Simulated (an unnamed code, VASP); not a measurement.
Two plane-wave programs on HfPb2

```
Hf Pb
1.0
     0.00000    4.41365    4.41365
     4.41365    0.00000    4.41365
     4.41365    4.41365    0.00000
Hf Pb
2 4
Direct
  0.00000 0.00000 0.00000
  0.25000 0.25000 0.25000
  0.62500 0.62500 0.62500
  0.12500 0.62500 0.62500
  0.62500 0.62500 0.12500
  0.62500 0.12500 0.62500
```

Alike in both runs: functional PBE; k mesh 8 × 8 × 8; occupations gaussian, width 0.1 eV; no spin polarisation.

The unnamed code relaxed the structure, and its values are those at the end. VASP's run is a single point on that final structure, the one shown.

|  | VASP | unnamed code |
| --- | --- | --- |
| version | VASP 6.6.1 | unnamed code |
| potentials or method | VASP PAW PBE potentials, release 64 (Hf_pv, Pb_d) | scalar-relativistic, plane waves, PAW |
| plane-wave cutoff (eV) | 520 | 420 |
| valence electrons in the cell | 76 | 108 |

```csv
,VASP,unnamed code,unnamed code less VASP
gap on the k mesh at the Fermi level (eV),none,none,-
pressure (GPa),-0.2,0.0,+0.16
```

A gap of «none» marks a metal or a gap that the smearing closes. VASP's potentials hold 76 valence electrons a cell and the unnamed code's 108, so a difference there can come from the potentials and not from the codes.

Neither program's run includes spin-orbit coupling.

How long it took:

- unnamed code: 113 s of wall time on 1 thread of an Arm Neoverse V1, started by `dft run input.yaml --threads 1 --pin off --max-ram 2560MiB --backend cpu --events-out ev --progress --plain --runs-dir out`.

Each time is that of a single run on a shared host, so it is rough. The unnamed code's time covers its whole relaxation, of 5 steps. The unnamed code was a development build. These times show the scale of the cost.
